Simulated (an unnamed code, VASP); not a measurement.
One calculation of CsCl, two programs

File INCAR:

```
ALGO = Normal
EDIFF = 1E-6
ENCUT = 500
GGA = PS
GGA_COMPAT = F
ISIF = 2
ISMEAR = 0
LASPH = T
LCHARG = T
LELF = T
LREAL = F
LVHAR = T
LWAVE = F
NBANDS = 15
NELM = 120
PREC = Accurate
SIGMA = 0.05
```

The input KPOINTS:

```
k-points
0
Gamma
  6 6 6
```

File POSCAR:

```
CsCl
1.0
    0.0000000000      3.7908000000      3.3696000000
    3.7908000000      0.0000000000      3.3696000000
    3.7908000000      3.7908000000      0.0000000000
Cs Cl
1 1
Direct
    0.0000000000      0.0000000000      0.0000000000
    0.5000000000      0.5000000000      0.5000000000
```

Input for the unnamed code:

```yaml
crystal:
  lattice:
    - [0.0, 3.7908, 3.3696]
    - [3.7908, 0.0, 3.3696]
    - [3.7908, 3.7908, 0.0]
  atoms:
    - { symbol: Cs, position: [0.0, 0.0, 0.0] }
    - { symbol: Cl, position: [0.5, 0.5, 0.5] }
basis:
  ecutwfc: 420
kpoints:
  mp_grid: { grid: [6, 6, 6] }
hamiltonian:
  xc: pbesol
scf:
  occupations: { method: gaussian, width: 0.05 }
output:
  forces: true
  stress: true
  eigenvalues: true
```

Change from the starting cell: strain +0.080 along x and y, -0.040 along z, atoms carried along.

Alike in both runs: task single point; functional PBEsol; k mesh 6 × 6 × 6; occupations gaussian, width 0.05 eV; no spin polarisation.

```csv
,VASP,unnamed code
version,VASP 6.6.1,unnamed code
potentials or method,"VASP PAW PBE potentials, release 64 (Cs_sv, Cl), cutoff 500 eV","scalar-relativistic, plane waves, PAW"
valence electrons in the cell,16,16
```

VASP gave:

```
gap on the k mesh at the Fermi level (eV)                     : 4.33
least direct gap on the mesh (eV)                             : 4.33
pressure (GPa)                                                : -1.2
traceless stress, the component that is largest in VASP (GPa) : 1.10
```

Q: What did the unnamed code give for the same quantities?

A: gap on the k mesh at the Fermi level (eV): 4.34; least direct gap on the mesh (eV): 4.34; pressure (GPa): -1.2; traceless stress, the component that is largest in VASP (GPa): 1.06.

VASP's potentials were made for PBE, not for PBEsol. With one functional, cell and mesh, what is left measures potentials, basis and numerics.

Spin-orbit coupling is off throughout.
